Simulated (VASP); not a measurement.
Wanted: the native input for a VASP 6.6.1 run.

| Property | Result |
| --- | --- |
| Task | single point |
| Functional | PBEsol |
| Potentials or basis | VASP PAW PBE potentials, release 64 (Al, Ca_sv, Gd, O) |
| Cutoff | 520 eV |
| k mesh | 1 × 1 × 1 |
| Occupations | gaussian, width 0.1 eV |
| Spin | collinear spin, ferromagnetic start |
| Starting moments | [0.0, 0.0, 0.0, 0.0, 7.45, 7.45, 0.0, 0.0, 0.0, 0.0, 0.0, 0.0, 0.0, 0.0] μB |
| Dipole correction | no |
| Further INCAR settings | ALGO = Normal; EDIFF = 1e-06; NBANDS = 72 |

The structure of CaGdAlO4 lies in POSCAR:

```
CaGdAlO4
1.0
    5.7718324461      0.0000000000      0.0000000000
    0.0000000000      5.7718324461      0.0000000000
    0.0000000000      0.0000000000      5.7718324461
Al Ca Gd O
2 2 2 8
Direct
    0.7575536956      0.6893498793      0.4296642398
    0.5577169868      0.4254563907      0.7002490176
    0.2884127382      0.3237670216      0.1876975831
    0.8128638598      0.8250435272      0.0136067706
    0.9406135834      0.1268513954      0.5519413513
    0.3858566618     -0.0194536139      0.6942117668
    0.6853743654      0.1836905367      0.7824716054
    0.6093711196      0.9397173343      0.2739214998
    0.6456077918      0.7041484724      0.6918418089
    0.1373134108      1.0658098719     -0.0343927170
    0.5791049950      0.5182816771     -0.0143883248
    0.7874215065      0.4096057919      0.3856574183
    0.0847138243      0.8182623186      0.3962973668
    0.3142435296      0.3301774641      0.6000070224
```

One way to write it, as run:

INCAR

```
  PREC = Accurate
  ENCUT = 520
  EDIFF = 1E-6
  ISMEAR = 0
  SIGMA = 0.1
  LREAL = False
  LASPH = True
  NELM = 200
  ALGO = Normal
  ISIF = 2
  LWAVE = False
  LCHARG = False
  ISPIN = 2
  MAGMOM = 0 0 0 0 7.45 7.45 0 0 0 0 0 0 0 0
  LORBIT = 11
  LMAXMIX = 6
  GGA = PS
  NBANDS = 72
  GGA_COMPAT = False
```

KPOINTS

```
Automatic mesh
0
Gamma
  1 1 1
```

Potentials or basis: VASP PAW PBE potentials, release 64 (Al, Ca_sv, Gd, O).

Command:

```console
$ cat potpaw_PBE.64/Al/POTCAR potpaw_PBE.64/Ca_sv/POTCAR potpaw_PBE.64/Gd/POTCAR potpaw_PBE.64/O/POTCAR > POTCAR
$ mpirun -np 1 vasp_gam > vasp.out
```

Results of the run:

```yaml
Pressure: 19.5 GPa
Largest_force: 5.343 eV/Å
Net_moment: 14.00 μB per cell
Site_moments: Al -0.00; Ca +0.00; Gd +6.74, +6.76; O +0.01, -0.00, +0.00 (each value once) μB
Valence_electrons_inside_the_program's_atomic_spheres: Al 0.90, 0.99; Ca 8.18, 8.37; Gd 15.46, 15.39; O 5.20, 4.99, 5.28, 5.07, 5.12, 4.96, 5.16 (each value once)
```

Caveat: the k points lie up to 1.09 Å⁻¹ apart, too coarse for converged energies, forces and pressures; the PAW data sets were made with another functional, which shifts forces and pressure a little.

Run time: 17 min on 1 thread of Intel(R) Xeon(R) Processor (Emerald Rapids), on a shared host, peak memory 0.43 GiB.
